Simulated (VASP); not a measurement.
Runs of VASP 6.6.1 on SnSe2. Symmetry: P-3m1, No. 164, trigonal system. Conventional cell: a = 3.825 Å, b = 3.825 Å, c = 6.227 Å, α = 90.00°, β = 90.00°, γ = 120.00°. Within 3.6 Å of Sn (site symmetry -3m) lie 6 Se at 2.71 Å. Se (site symmetry 3m) has 3 Sn at 2.71 Å within 3.6 Å. 

```tsv
level	k mesh	cutoff (eV)	smearing	grid for exact exchange (PRECFOCK)	share of exact exchange	screening parameter	gap on the mesh (eV)	pressure (GPa)	largest force (eV/Å)
PBE-based global hybrid with 15 % exact exchange	6 × 6 × 2	520	gaussian 0.01 eV	Normal	0.15	-	1.56	1.0	0.04
HSE06	6 × 6 × 2	520	gaussian 0.01 eV	Normal	0.25	0.2079 1/Å	1.43	0.0	0.23
PBE	6 × 6 × 2	500	gaussian 0.01 eV	-	-	-	0.79	3.0	0.26
HF	6 × 6 × 2	520	gaussian 0.01 eV	Normal	1	-	(b)	(a)	0.95
PBE	6 × 6 × 4	500	tetrahedron	-	-	-	0.79	3.0	0.26
```

Alike in all rows: task single point; potentials or basis VASP PAW PBE potentials, release 64 (Sn_d, Se); no spin polarisation; cell as given.

Task: Fill in the values left out.

Result: (a) 0.3; (b) 6.81.

Caveats: some runs use coarse meshes; spin-orbit coupling is left out, which moves the levels of the heavy elements; the PAW data sets were made with another functional, which shifts forces and pressure a little (at least some runs); this functional lacks dispersion, which binds layers or chains, so the pressure and a relaxed spacing across them are unreliable (at least some runs); semilocal functionals underestimate gaps, and a narrow one can read as zero (at least some runs); the cell stands under pressure (at least some runs).

A k mesh can miss the band edges, and the runs leave out spin-orbit coupling on Se, Sn.

Cost: 5 timed runs behind this (inputs of 3 atoms) took 25 s to 44 min of wall time each (median 22 min), on one MPI rank of Intel Xeon 6975P-C (Granite Rapids) or Intel Xeon 8481C. Of these: PBE single point (2 runs), 25 to 36 s each; HSE06 single point, 26 min; HF single point, 44 min. Launch command: `mpirun -np 1 vasp_std > vasp.out`. This isn't a like-for-like benchmark. The hosts were shared with other jobs.
